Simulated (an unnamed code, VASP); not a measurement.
## InP: VASP beside the unnamed code

```
In P
1.0
     4.20248    0.00000    0.00000
    -2.10124    3.63946    0.00000
     0.00000    0.00000   18.50805
In P
2 2
Direct
  0.33333 0.66667 0.27037
  0.00000 0.00000 0.51697
  0.66667 0.33333 0.24314
  0.33333 0.66667 0.48973
```

Alike in both runs: task single point; functional PBE; dispersion D3(BJ); k mesh 9 × 9 × 1; occupations gaussian, width 0.05 eV; no spin polarisation.

```csv
,VASP,unnamed code
version,VASP 6.6.1,unnamed code
potentials or method,"VASP PAW PBE potentials, release 64 (In_d, P), cutoff 400 eV","scalar-relativistic, plane waves, PAW"
valence electrons in the cell,36,36
```

|  | VASP | unnamed code | unnamed code less VASP |
| --- | --- | --- | --- |
| gap on the k mesh at the Fermi level (eV) | 0.09 | 0.08 | -0.008 |
| least direct gap on the mesh (eV) | 0.24 | 0.24 | +0.005 |
| rms of the force components (eV/Å) | 0.065 | 0.066 | +0.0008 |

Time and hardware:

|  | VASP | unnamed code |
| --- | --- | --- |
| wall time | not given | 13 s |
| run on | 1 core | 1 thread |
| processor | Intel Xeon 6975P-C | Arm Neoverse N1 |
| launch command | `mpirun -np 1 vasp_std > vasp.out` | `dft run input.yaml --threads 1 --pin off --max-ram 3072MiB --backend cpu --events-out ev --progress --plain --runs-dir out` |

Each run was timed once on a shared host, so it is rough. A run may also have computed things that aren't shown. The unnamed code was a development build.
